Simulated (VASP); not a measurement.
Here is a VASP 6.6.1 calculation.

Contents of INCAR:

```
ALGO = Normal
EDIFF = 1E-7
ENCUT = 520
GGA = PS
ISIF = 2
ISMEAR = 0
LASPH = T
LCHARG = F
LREAL = F
LWAVE = F
NBANDS = 12
NELM = 80
PREC = Accurate
SIGMA = 0.1
```

KPOINTS

```
k-points
0
Gamma
  20 20 20
```

POSCAR

```
Cr
1.0
   -1.4210174781      1.4210174781      1.4210174781
    1.4210174781     -1.4210174781      1.4210174781
    1.4210174781      1.4210174781     -1.4210174781
Cr
1
Direct
    0.0000000000      0.0000000000      0.0000000000
```

Potentials or basis: VASP PAW PBE potentials, release 64 (Cr_pv).

The run is started by

```bash
$ cat potpaw_PBE.64/Cr_pv/POTCAR > POTCAR
$ mpirun -np 1 vasp_std > vasp.out
```

Predict the band gap on the k mesh.

zero (band 6 reaches 13.40 eV, above the bottom of band 7 at 10.00 eV).

What does it give for the pressure?

-8.4 GPa.

Caveat: the PAW data sets were made with another functional, which shifts forces and pressure a little; the run has no spin polarisation. Spin polarisation is off, so any magnetic state and its effect on volume and gap are missing.

Time and hardware: the PBEsol single point behind this took 16 s (wall time) on one MPI rank of Intel Xeon 6975P-C. The host was shared with other jobs, which can slow a run.
